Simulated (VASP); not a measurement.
Write the native input for VASP 6.6.1 that does the following.

- Task: single point
- Functional: r2SCAN
- Potentials or basis: VASP PAW PBE potentials, release 64 (Cu_sv_GW, F)
- Cutoff: 900 eV
- k mesh: 9 × 9 × 4
- Occupations: fermi-dirac, width 0.02 eV
- Spin: no spin polarisation
- Dipole correction: no
- Further INCAR settings: ALGO = Normal; EDIFF = 1e-06; NBANDS = 34

Crystal: CuF.

```xyz
4
Lattice="2.8167 0.0000 0.0000 -1.4084 2.4393 0.0000 0.0000 0.0000 6.5275" Properties=species:S:1:pos:R:3 pbc="T T T"
Cu    0.0000    0.0000    0.0000
Cu    0.0000    0.0000    3.2638
F     0.0000    1.6262    1.6319
F     1.4084    0.8131    4.8957
```

These files were run (other wordings do the same):

POSCAR

```
CuF
1.0
    2.8167174026      0.0000000000      0.0000000000
   -1.4083587013      2.4393488259      0.0000000000
    0.0000000000      0.0000000000      6.5275442389
Cu F
2 2
Direct
    0.0000000000      0.0000000000      0.0000000000
    0.0000000000      0.0000000000      0.5000000000
    0.3333333333      0.6666666667      0.2500000000
    0.6666666667      0.3333333333      0.7500000000
```

INCAR.step1

```
ALGO     = Normal         # electronic algorithm
EDIFF    = 1E-5           # SCF threshold, eV
ENCUT    = 900            # plane-wave cutoff, eV
GGA      = PE             # functional
GGA_COMPAT= F            
ISMEAR   = -1             # smearing method
LASPH    = T              # aspherical terms in the spheres
LCHARG   = F              # write CHGCAR
LREAL    = F              # projectors in reciprocal space
LWAVE    = T              # write WAVECAR
NBANDS   = 34             # bands
NELM     = 120            # most SCF steps
PREC     = Accurate       # precision mode
SIGMA    = 0.02           # smearing width, eV
```

INCAR.step2

```
ALGO     = Normal         # electronic algorithm
EDIFF    = 1E-6           # SCF threshold, eV
ENCUT    = 900            # plane-wave cutoff, eV
GGA_COMPAT= F            
ISIF     = 2              # what is computed and relaxed
ISMEAR   = -1             # smearing method
ISTART   = 1            
LASPH    = T              # aspherical terms in the spheres
LCHARG   = F              # write CHGCAR
LMIXTAU  = T            
LREAL    = F              # projectors in reciprocal space
LWAVE    = F              # write WAVECAR
METAGGA  = R2SCAN         # meta-GGA
NBANDS   = 34             # bands
NELM     = 120            # most SCF steps
PREC     = Accurate       # precision mode
SIGMA    = 0.02           # smearing width, eV
```

KPOINTS

```
k-points
0
Gamma
  9 9 4
```

Potentials or basis: VASP PAW PBE potentials, release 64 (Cu_sv_GW, F).

Run with:

```sh
$ cat potpaw_PBE.64/Cu_sv_GW/POTCAR potpaw_PBE.64/F/POTCAR > POTCAR
$ cp INCAR.step1 INCAR
$ mpirun -np 1 vasp_std > vasp.out
$ cp INCAR.step2 INCAR
$ mpirun -np 1 vasp_std > vasp.out
```

It gave:

```json
{
 "Pressure": "-6.1 GPa",
 "Band gap on the k mesh": "zero (bands 26 and 27 overlap by 0.32 eV)"
}
```

Caveat: the cell stands under tension; semilocal functionals underestimate gaps, and a narrow one can read as zero; the PAW data sets were made with another functional, which shifts forces and pressure a little.

Wall time 7.5 min on 1 thread of Intel(R) Xeon(R) Platinum 8259CL CPU @ 2.50GHz (Skylake/Cascade Lake) (shared host), peak memory 0.31 GiB.
